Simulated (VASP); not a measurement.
The system is SmO3.

```xyz
4
Lattice="-2.4395 2.4395 2.4395 2.4395 -2.4395 2.4395 2.4395 2.4395 -2.4395" Properties=species:S:1:pos:R:3 pbc="T T T"
Sm    0.0000    0.0000    0.0000
O     2.4395    0.0000    0.0000
O     0.0000    2.4395    0.0000
O     0.0000    0.0000    2.4395
```

The cell was built from a structure type or drawn by symmetry, and may not be a known phase.

* Program: VASP 6.6.1
* Task: relaxation of cell and atoms
* Functional: PBE
* Potentials or basis: VASP PAW PBE potentials, release 64 (Sm_3, O), 4f in core
* Cutoff: 600 eV
* k mesh: 6 × 6 × 6
* Occupations: gaussian, width 0.1 eV
* Spin: no spin polarisation

At the start: pressure -12.7 GPa; volume 14.52 Å³/atom.

Q: How do energy, volume and symmetry change on relaxing?

A: Over 3 steps the energy falls by 71.5 meV/atom and the volume is 12.90 Å³/atom (-11.2 %); space group Im-3m (No. 229, to 0.1 Å) before and after.

The path:
```tsv
step	energy change (eV)	largest force (eV/Å)	pressure (GPa)	volume (Å³)
1	0.0000	0.0000	-12.65	58.07
2	-0.2213	0.0000	8.26	48.96
3	-0.2859	0.0000	-0.02	51.59
```

Final structure:
```cif
data_structure
_symmetry_space_group_name_H-M 'P 1'
_symmetry_Int_Tables_number 1
_cell_length_a 4.0620
_cell_length_b 4.0620
_cell_length_c 4.0620
_cell_angle_alpha 109.471
_cell_angle_beta 109.471
_cell_angle_gamma 109.471
_cell_volume 51.59
loop_
_atom_site_label
_atom_site_type_symbol
_atom_site_fract_x
_atom_site_fract_y
_atom_site_fract_z
_atom_site_occupancy
Sm1 Sm 0.00000 0.00000 0.00000 1
O1 O 0.00000 0.50000 0.50000 1
O2 O 0.50000 0.00000 0.50000 1
O3 O 0.50000 0.50000 0.00000 1
```

Caveat: an odd number of electrons without spin polarisation forces a metal; a magnetic or distorted state may lie lower; the run has no spin polarisation.

Time and hardware: the PBE cell relaxation behind this (4 atoms in its input) took 42 s of wall time on one MPI rank of AMD EPYC 9R45 (Zen 5). The command was `mpirun -np 1 vasp_std > vasp.out`. The host was shared with other jobs.
